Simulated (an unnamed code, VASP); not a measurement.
SnS in VASP and in the unnamed code

```
CELL_PARAMETERS angstrom
11.44167 0.00000 0.00000
0.00000 4.02250 0.00000
0.00000 0.00000 4.45600
ATOMIC_POSITIONS crystal
Sn 0.62150 0.25000 0.63034
Sn 0.87850 0.75000 0.13034
Sn 0.12150 0.25000 0.86966
Sn 0.37850 0.75000 0.36966
S 0.34991 0.25000 0.97734
S 0.15009 0.75000 0.47734
S 0.84991 0.25000 0.52266
S 0.65009 0.75000 0.02266
```

Alike in both runs: functional PBE; k mesh 4 × 8 × 6; no spin polarisation.

The unnamed code relaxed the structure, and its values are those at the end. VASP's run is a single point on that final structure, the one shown.

|  | VASP | unnamed code |
| --- | --- | --- |
| version | VASP 6.6.1 | unnamed code |
| potentials or method | VASP PAW PBE potentials, release 64 (Sn_d, S) | scalar-relativistic, plane waves, PAW |
| plane-wave cutoff (eV) | 500 | 420 |
| occupations | gaussian, width 0.01 eV | fixed |
| valence electrons in the cell | 80 | 80 |

VASP gave:

| Property | Result |
| --- | --- |
| gap on the k mesh at the Fermi level (eV) | 1.05 |
| least direct gap on the mesh (eV) | 1.33 |
| pressure (GPa) | 0.0 |
| rms of the force components (eV/Å) | 0.004 |

What did the unnamed code give for the same quantities?

gap on the k mesh at the Fermi level (eV): 1.05; least direct gap on the mesh (eV): 1.34; pressure (GPa): 0.0; rms of the force components (eV/Å): 0.000.

How long it took:

|  | VASP | unnamed code |
| --- | --- | --- |
| wall time | not given | 5.2 min |
| run on | 1 core | 1 thread |
| processor | Intel Xeon Platinum 8259CL (Skylake/Cascade Lake) | Arm Neoverse V1 |
| launch command | `mpirun -np 1 vasp_std > vasp.out` | `dft run input.yaml --threads 1 --pin off --max-ram 2560MiB --backend cpu --events-out ev --progress --plain --runs-dir out` |

Each time is that of a single run on a shared host, so it is rough. The unnamed code's time covers its whole relaxation, of 7 steps. The unnamed code was a development build. These times show the scale of the cost.
